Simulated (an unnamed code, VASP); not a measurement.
## AlC: VASP beside the unnamed code

The input INCAR:

```
ALGO = Normal
EDIFF = 1E-7
EDIFFG = -0.01
ENCUT = 600
GGA = PE
GGA_COMPAT = F
IBRION = 2
ISIF = 3
ISMEAR = 0
LASPH = T
LCHARG = F
LREAL = F
LWAVE = F
NELM = 120
NELMIN = 4
NSW = 100
PREC = Accurate
SIGMA = 0.1
```

Contents of KPOINTS:

```
k-points
0
Gamma
  12 12 4
```

File POSCAR:

```
AlC
1.0
    3.0978565331      0.0000000000      0.0000000000
   -1.5489282665      2.6828224549      0.0000000000
    0.0000000000      0.0000000000     11.8883843160
Al C
4 4
Direct
    0.6666666667      0.3333333333      0.3965436349
    0.6666666667      0.3333333333      0.1034563651
    0.3333333333      0.6666666667      0.8965436349
    0.3333333333      0.6666666667      0.6034563651
    0.3333333333      0.6666666667      0.3064464903
    0.3333333333      0.6666666667      0.1935535097
    0.6666666667      0.3333333333      0.8064464903
    0.6666666667      0.3333333333      0.6935535097
```

Input for the unnamed code:

```yaml
crystal:
  lattice:
    - [3.0978565331, 0.0, 0.0]
    - [-1.5489282665, 2.6828224549, 0.0]
    - [0.0, 0.0, 11.888384316]
  atoms:
    - { symbol: Al, position: [0.6666666667, 0.3333333333, 0.3965436349] }
    - { symbol: Al, position: [0.6666666667, 0.3333333333, 0.1034563651] }
    - { symbol: Al, position: [0.3333333333, 0.6666666667, 0.8965436349] }
    - { symbol: Al, position: [0.3333333333, 0.6666666667, 0.6034563651] }
    - { symbol: C, position: [0.3333333333, 0.6666666667, 0.3064464903] }
    - { symbol: C, position: [0.3333333333, 0.6666666667, 0.1935535097] }
    - { symbol: C, position: [0.6666666667, 0.3333333333, 0.8064464903] }
    - { symbol: C, position: [0.6666666667, 0.3333333333, 0.6935535097] }
basis:
  ecutwfc: 420
kpoints:
  mp_grid: { grid: [12, 12, 4] }
hamiltonian:
  xc: pbe
scf:
  occupations: { method: gaussian, width: 0.1 }
output:
  forces: true
  stress: true
  eigenvalues: true
relax:
  adjacent_minimum: "off"
  f_tol: 0.01
  max_steps: 80
  cell: { stress_tol: 0.05 }
```

Alike in both runs: task relaxation of cell and atoms; functional PBE; k mesh 12 × 12 × 4; occupations gaussian, width 0.1 eV; no spin polarisation.

|  | VASP | unnamed code |
| --- | --- | --- |
| version | VASP 6.6.1 | unnamed code |
| potentials or method | VASP PAW PBE potentials, release 64 (Al, C) | scalar-relativistic, plane waves, PAW |
| plane-wave cutoff (eV) | 600 | 420 |
| valence electrons in the cell | 28 | 28 |

|  | VASP | unnamed code | unnamed code less VASP |
| --- | --- | --- | --- |
| gap on the k mesh at the Fermi level, each at its own relaxed structure (eV) | none | none | - |
| relaxed volume (Å³/atom) | 12.25 | 12.27 | +0.016 |
| relaxed length of the cell vector where the two differ most in proportion (Å) | 11.890 | 11.898 | +0.0083 |

A gap of «none» marks a metal or a gap that the smearing closes.

Cost of the runs:

|  | VASP | unnamed code |
| --- | --- | --- |
| wall time | not given | 55 s |
| run on | 1 core | 1 thread |
| processor | virtual AMD Turin | Arm Neoverse V1 |
| launch command | `mpirun -np 1 vasp_std > vasp.out` | `dft run input.yaml --threads 1 --pin off --max-ram 2560MiB --backend cpu --events-out ev --progress --plain --runs-dir out` |

Each run was timed once on a shared host, so it is rough. The unnamed code's time covers its whole relaxation, of 7 steps. The unnamed code was a development build.
